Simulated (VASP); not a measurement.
# Tm2SiO (P-3m1) in VASP: single point with PBE

Aim: the single point of Tm2SiO with PBE.

Program: VASP 6.6.1. These are calculated values, not measurements. Logs are shortened: lines on timing, memory, paths and dates and some standing lists are left out, and cuts for length are marked.

## (1) The cell of the first run

It takes space group P-3m1 (No. 164, trigonal). The conventional cell has a = 3.405 Å, b = 3.405 Å, c = 6.980 Å, α = 90.00°, β = 90.00°, γ = 120.00°. Within 3.2 Å of Tm (site symmetry 3m) lie 3 O at 2.41 Å and 3 Si at 2.88 Å. Within 3.8 Å of Si (site symmetry -3m) lie 6 Tm at 2.88 Å and 6 Si at 3.41 Å and 2 O at 3.49 Å. O (site symmetry -3m) has 6 Tm at 2.41 Å within 3.2 Å.

The cell was generated, and may not be a known phase.

## (2) Single point, PBE

The input, INCAR:

```
ALGO     = Normal         # electronic algorithm
EDIFF    = 1E-6           # SCF threshold, eV
ENCUT    = 600            # plane-wave cutoff, eV
GGA      = PE             # functional
GGA_COMPAT= False        
ISIF     = 2              # what is computed and relaxed
ISMEAR   = 0              # smearing method
LASPH    = True           # aspherical terms in the spheres
LCHARG   = False          # write CHGCAR
LMAXMIX  = 6              # l up to which the mixer works
LREAL    = False          # projectors in reciprocal space
LWAVE    = False          # write WAVECAR
NBANDS   = 22             # bands
NELM     = 200            # most SCF steps
PREC     = Accurate       # precision mode
SIGMA    = 0.15           # smearing width, eV
```

The input, KPOINTS:

```
k-points
0
Gamma
  5 5 3
```

The input, POSCAR:

```
Tm2SiO
1.0
    3.4052854008      0.0000000000      0.0000000000
   -1.7026427004      2.9490636642      0.0000000000
    0.0000000000      0.0000000000      6.9799935703
Tm Si O
2 1 1
Direct
    0.3333333333      0.6666666667      0.1992530738
    0.6666666667      0.3333333333      0.8007469262
    0.0000000000      0.0000000000      0.5000000000
    0.0000000000      0.0000000000      0.0000000000
```

Potentials or basis: VASP PAW PBE potentials, release 64 (Tm_3, Si, O), 4f in core.

The run is started by

```
cat potpaw_PBE.64/Tm_3/POTCAR potpaw_PBE.64/Si/POTCAR potpaw_PBE.64/O/POTCAR > POTCAR
mpirun -np 1 vasp_std > vasp.out
```

OUTCAR:

```text
EDIFF = 1E-6
   ENCUT = 600
   GGA = PE
   ISIF = 2
   ISMEAR = 0
   LASPH = True
   LREAL = False
   NELM = 200
   PREC = Accurate

 ion  position               nearest neighbor table
   1  0.333  0.667  0.199-   4 2.41   4 2.41   4 2.41   3 2.88   3 2.88   3 2.88   2 3.41   2 3.41
                             2 3.41
   2  0.667  0.333  0.801-   4 2.41   4 2.41   4 2.41   3 2.88   3 2.88   3 2.88   1 3.41   1 3.41
                             1 3.41
   3  0.000  0.000  0.500-   1 2.88   2 2.88   1 2.88   2 2.88   2 2.88   1 2.88
   4  0.000  0.000  0.000-   1 2.41   2 2.41   1 2.41   2 2.41   2 2.41   1 2.41

  LATTYP: Found a hexagonal cell.
 ALAT       =     3.4052854008
 C/A-ratio  =     2.0497528838

  Lattice vectors:

 A1 = (   3.4052854008,   0.0000000000,   0.0000000000)
 A2 = (  -1.7026427004,   2.9490636642,   0.0000000000)
 A3 = (   0.0000000000,   0.0000000000,   6.9799935703)

Analysis of symmetry for initial positions (statically):
=====================================================================
 Subroutine PRICEL returns:
 Original cell was already a primitive cell.

 Routine SETGRP: Setting up the symmetry group for a
 hexagonal supercell.

 Subroutine GETGRP returns: Found 12 space group operations
 (whereof 12 operations were pure point group operations)
 out of a pool of 24 trial point group operations.

The static configuration has the point symmetry D_3d.

Analysis of symmetry for dynamics (positions and initial velocities):
=====================================================================
 Subroutine PRICEL returns:
 Original cell was already a primitive cell.

 Routine SETGRP: Setting up the symmetry group for a
 hexagonal supercell.

 Subroutine GETGRP returns: Found 12 space group operations
 (whereof 12 operations were pure point group operations)
 out of a pool of 24 trial point group operations.

The dynamic configuration has the point symmetry D_3d.

 Subroutine INISYM returns: Found 12 space group operations
 (whereof 12 operations are pure point group operations),
 and found     1 'primitive' translations

----------------------------------------------------------------------------------------

                                     Primitive cell

  volume of cell :      70.0959

  direct lattice vectors                    reciprocal lattice vectors
     3.405285401  0.000000000  0.000000000     0.293661142  0.169545339  0.000000000
    -1.702642700  2.949063664  0.000000000     0.000000000  0.339090679  0.000000000
     0.000000000  0.000000000  6.979993570     0.000000000  0.000000000  0.143266608

  length of vectors
     3.405285401  3.405285401  6.979993570     0.339090679  0.339090679  0.143266608

  position of ions in fractional coordinates (direct lattice)
     0.333333333  0.666666667  0.199253074
     0.666666667  0.333333333  0.800746926
     0.000000000  0.000000000  0.500000000
     0.000000000  0.000000000  0.000000000

  ion indices of the primitive-cell ions
   primitive index   ion index
                 1           1
                 2           2
                 3           3
                 4           4

----------------------------------------------------------------------------------------

 KPOINTS: k-points

Automatic generation of k-mesh.
 Grid dimensions read from file:
 generate k-points for:    5    5    3

 Generating k-lattice:

  Cartesian coordinates                     Fractional coordinates (reciprocal lattice)
     0.058732228  0.033909068  0.000000000     0.200000000 -0.000000000  0.000000000
     0.000000000  0.067818136  0.000000000     0.000000000  0.200000000  0.000000000
     0.000000000  0.000000000  0.047755536     0.000000000  0.000000000  0.333333333

  Length of vectors
     0.067818136  0.067818136  0.047755536

  Shift w.r.t. Gamma in fractional coordinates (k-lattice)
     0.000000000  0.000000000  0.000000000

 Subroutine IBZKPT returns following result:
 ===========================================

 Found     12 irreducible k-points:

 Following reciprocal coordinates:
            Coordinates               Weight
  0.000000  0.000000  0.000000      1.000000
  0.200000 -0.000000  0.000000      6.000000
  0.400000  0.000000  0.000000      6.000000
  0.200000  0.200000  0.000000      6.000000
  0.400000  0.200000  0.000000      6.000000
  0.000000  0.000000  0.333333      2.000000
  0.200000 -0.000000  0.333333      6.000000
  0.000000  0.200000  0.333333      6.000000
  0.400000  0.000000  0.333333      6.000000
  0.000000  0.400000  0.333333      6.000000
  0.200000  0.200000  0.333333     12.000000
  0.400000  0.200000  0.333333     12.000000
   k-points           NKPTS =     12   k-points in BZ     NKDIM =     12   number of bands    NBANDS=     22
   number of dos      NEDOS =    301   number of ions     NIONS =      4
   total plane-waves  NPLWV =  43904
   dimension x,y,z NGX =    28 NGY =   28 NGZ =   56
   dimension x,y,z NGXF=    56 NGYF=   56 NGZF=  112
   ions per type =               2   1   1
   NGX,Y,Z   is equivalent  to a cutoff of  13.67, 13.67, 13.34 a.u.
   NGXF,Y,Z  is equivalent  to a cutoff of  27.34, 27.34, 26.68 a.u.
 SYSTEM =  unknown system
   PREC   = accura    normal or accurate (medium, high low for compatibility)
   ISTART =      0    job   : 0-new  1-cont  2-samecut
   ICHARG =      2    charge: 1-file 2-atom 10-const
   ISPIN  =      1    spin polarized calculation?
   LNONCOLLINEAR =      F non collinear calculations
   LSORBIT =      F    spin-orbit coupling
   LASPH  =      T    aspherical Exc in radial PAW
   ENCUT  =  600.0 eV  44.10 Ry    6.64 a.u.   6.80  6.80 13.94*2*pi/ulx,y,z
   NELM   =    200;   NELMIN=  2; NELMDL= -5     # of ELM steps
   EDIFF  = 0.1E-05   stopping-criterion for ELM
   LREAL  =      F    real-space projection
   EDIFFG = 0.1E-04   stopping-criterion for IOM
   NSW    =      0    number of steps for IOM
   IBRION =     -1    ionic relax: 0-MD 1-quasi-New 2-CG
   NFREE  =      0    steps in history (QN), initial steepest desc. (CG)
   ISIF   =      2    stress and relaxation
   ISYM   =      2    0-nonsym 1-usesym 2-fastsym
   POTIM  = 0.5000    time-step for ionic-motion
   TEBEG  =    0.0;   TEEND  =   0.0 temperature during run
   PSTRESS=    0.0 pullay stress
   NELECT =      28.0000    total number of electrons
   NUPDOWN=      -1.0000    fix difference up-down
   EMIN   =  10.00;   EMAX   =-10.00  energy-range for DOS
   EFERMI =   0.00;   METHOD = LEGACY
   ISMEAR =     0;   SIGMA  =   0.15  broadening in eV -4-tet -1-fermi 0-gaus
   EFERMI_NEDOS =   21; number of points for ismear=-14 and -15
   IALGO  =     38    algorithm
   IMIX   =      4    mixing-type and parameters
     AMIX     =   0.40;   BMIX     =  1.00
     AMIX_MAG =   1.60;   BMIX_MAG =  1.00
  volume/ion in A,a.u.               =      17.52       118.26
  Fermi-wavevector in a.u.,A,eV,Ry     =   1.205674  2.278394 19.778111  1.453650
  Thomas-Fermi vector in A             =   2.341364
   LORBIT       =      0    0 simple, 1 ext, 2 COOP (PROOUT), +10 PAW based schemes
   GGA     = PE    functional components
   LHFCALC =     F    Hartree Fock is set to
   AEXX    =    0.0000 exact exchange contribution
   IVDW    =     0    specifies the selected vdW correction
   LEPSILON=     F    determine dielectric tensor
   LRPA    =     F    only Hartree local field effects (RPA)
 non-spin polarized calculation
 Gauss-broadening in eV      SIGMA  =   0.15
  energy-cutoff  :      600.00
  volume of cell :       70.10
 maximum number of plane-waves:      2355
 NGX is ok and might be reduce to    28
   NGX = 13   NGY = 13   NGZ = 27

 number of electron      27.9999997 magnetization

 Free energy of the ion-electron system (eV)
  ---------------------------------------------------
  ext. energy  EPLUGINS =         0.00000000
  ---------------------------------------------------
  free energy    TOTEN  =       -25.41258654 eV

  energy without entropy =      -25.38922229  energy(sigma->0) =      -25.40090442

 E-fermi :   5.6254     XC(G=0): -10.9544

 val. band max:        5.5423379981   @ k =   0.2000   0.2000   0.3333
 cond. band min:       5.7457624096   @ k =   0.2000   0.2000   0.0000
 fundamental gap:      0.2034244116
 Fermi energy:         5.6254208954

 k-point     1 :       0.0000    0.0000    0.0000
  band No.  band energies     occupation
      1     -20.3981      2.00000
      2     -19.7525      2.00000
      3     -19.5970      2.00000
      4     -19.5970      2.00000
      5     -19.5567      2.00000
      6     -19.5567      2.00000
[... 14 lines left out ...]
     21       8.9171      0.00000
     22      10.8670      0.00000

 k-point     2 :       0.2000   -0.0000    0.0000
  band No.  band energies     occupation
      1     -20.3243      2.00000
      2     -19.8647      2.00000
      3     -19.7701      2.00000
      4     -19.7160      2.00000
      5     -19.6631      2.00000
      6     -19.5889      2.00000
[... 14 lines left out ...]
     21      10.0079      0.00000
     22      10.5143      0.00000

 k-point     3 :       0.4000    0.0000    0.0000
  band No.  band energies     occupation
      1     -20.3846      2.00000
      2     -20.1527      2.00000
      3     -19.9183      2.00000
      4     -19.7583      2.00000
      5     -19.7522      2.00000
      6     -19.6502      2.00000
[... 14 lines left out ...]
     21      11.0152      0.00000
     22      11.1374      0.00000
[... 176 lines left out ...]
 k-point    11 :       0.2000    0.2000    0.3333
  band No.  band energies     occupation
      1     -20.3012      2.00000
      2     -20.0459      2.00000
      3     -19.9353      2.00000
      4     -19.7673      2.00000
      5     -19.7566      2.00000
      6     -19.6966      2.00000
[... 14 lines left out ...]
     21      10.4002      0.00000
     22      11.2381      0.00000

 k-point    12 :       0.4000    0.2000    0.3333
  band No.  band energies     occupation
      1     -20.3475      2.00000
      2     -20.1338      2.00000
      3     -19.9498      2.00000
      4     -19.8884      2.00000
      5     -19.7692      2.00000
      6     -19.7550      2.00000
[... 14 lines left out ...]
     21      10.6805      0.00000
     22      11.6425      0.00000

------------------------ aborting loop because EDIFF is reached ----------------------------------------

  FORCE on cell =-STRESS in cart. coord.  units (eV):
  Direction    XX          YY          ZZ          XY          YZ          ZX
  --------------------------------------------------------------------------------------
  -------------------------------------------------------------------------------------
  Total        0.3152901      0.3152901      0.4247278      0.0000000     -0.0000000      0.0000000
  in kB        7.2065630      7.2065630      9.7079742      0.0000000     -0.0000000      0.0000000
  external PRESSURE =       8.0403667 kB  Pullay stress =       0.0000000 kB

 VOLUME and BASIS-vectors are now :
 -----------------------------------------------------------------------------
  energy-cutoff  :      600.00
  volume of cell :       70.10
      direct lattice vectors                 reciprocal lattice vectors
     3.405285401  0.000000000  0.000000000     0.293661142  0.169545339  0.000000000
    -1.702642700  2.949063664  0.000000000     0.000000000  0.339090679  0.000000000
     0.000000000  0.000000000  6.979993570     0.000000000  0.000000000  0.143266608

 POSITION                                       TOTAL-FORCE (eV/Angst)
 -----------------------------------------------------------------------------------
     -0.00000      1.96604      1.39079        -0.000000      0.000000      0.037157
      1.70264      0.98302      5.58921         0.000000      0.000000     -0.037157
      0.00000      0.00000      3.49000         0.000000      0.000000      0.000000
      0.00000      0.00000      0.00000         0.000000      0.000000      0.000000
 -----------------------------------------------------------------------------------
    total drift:                                0.000000     -0.000000      0.000000

  FREE ENERGIE OF THE ION-ELECTRON SYSTEM (eV)
  ---------------------------------------------------
  free  energy   TOTEN  =       -25.4125865436 eV

  energy  without entropy=      -25.3892222936  energy(sigma->0) =      -25.40090442
```

It took 21 s on 1 thread of AMD EPYC 7R43 (Zen 3), shared host; peak memory 0.18 GiB.

What came out:

```yaml
Free_energy: -25.4126 eV
Pressure: 0.8 GPa
Largest_force: 0.037 eV/Å
Band_gap_on_the_k_mesh: zero (bands 14 and 15 overlap by 1.66 eV)
```

Forces in eV/Å, atoms in the order of the input:
```
Tm   0.000  0.000  0.037
Tm   0.000  0.000 -0.037
Si   0.000  0.000  0.000
O    0.000  0.000  0.000
```

Caveat: the k points lie up to 0.43 Å⁻¹ apart, too coarse for converged energies and pressures of a metal; spin-orbit coupling is left out, which moves the levels of the heavy elements; the 4f electrons are frozen in the core, so they carry no moment and show no levels; the run has no spin polarisation. Spin polarisation is off, so any magnetic state and its effect on volume and gap are missing.

The gap in the log of VASP goes by the Fermi energy; the results here count the filled bands.